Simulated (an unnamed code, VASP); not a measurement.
MgF2 in VASP and in the unnamed code

```
CELL_PARAMETERS angstrom
4.60122 0.00000 0.00000
0.00000 4.60122 0.00000
0.00000 0.00000 3.04228
ATOMIC_POSITIONS crystal
Mg 0.00000 0.00000 0.00000
Mg 0.50000 0.50000 0.50000
F 0.30248 0.30248 0.00000
F 0.19752 0.80248 0.50000
F 0.69752 0.69752 0.00000
F 0.80248 0.19752 0.50000
```

Alike in both runs: task single point; functional PBE-based screened hybrid with a share of 0.1 of exact exchange and HFSCREEN = 0.20787; k mesh 4 × 4 × 4; occupations gaussian, width 0.05 eV; no spin polarisation.

|  | VASP | unnamed code |
| --- | --- | --- |
| version | VASP 6.6.1 | unnamed code |
| potentials or method | VASP PAW PBE potentials, release 64 (Mg, F) | scalar-relativistic, plane waves, PAW |
| plane-wave cutoff (eV) | 520 | 420 |
| valence electrons in the cell | 32 | 48 |

VASP gave:

- gap on the k mesh at the Fermi level (eV): 8.09
- least direct gap on the mesh (eV): 8.09
- pressure (GPa): 3.8
- traceless stress, the component that is largest in VASP (GPa): -0.10
- rms of the force components (eV/Å): 0.010

Q: Estimate the unnamed code's values.

A: gap on the k mesh at the Fermi level (eV): 8.14; least direct gap on the mesh (eV): 8.14; pressure (GPa): 4.5; traceless stress, the component that is largest in VASP (GPa): -0.06; rms of the force components (eV/Å): 0.010.

VASP's potentials were made for PBE, not for PBE-based screened hybrid. Atom by atom the forces differ by 0.000 eV/Å (rms over components). VASP's potentials hold 32 valence electrons a cell and the unnamed code's 48, so a difference there can come from the potentials and not from the codes. The unnamed code's warnings: stress exchange threshold loose, stress scf threshold loose.

The k mesh is coarse, so the values compare programs but aren't converged.

Cost of the runs:

- unnamed code: 12 s of wall time on 4 threads of an Arm Neoverse V1, started by `dft run input.yaml --threads 4 --pin off --max-ram 8192MiB --backend cpu --events-out ev --progress --plain --runs-dir out`.

Each time is that of a single run on a host shared with other jobs, which can slow it. A run may also have computed things that aren't shown. The unnamed code was a development build. These times show the scale of the cost.
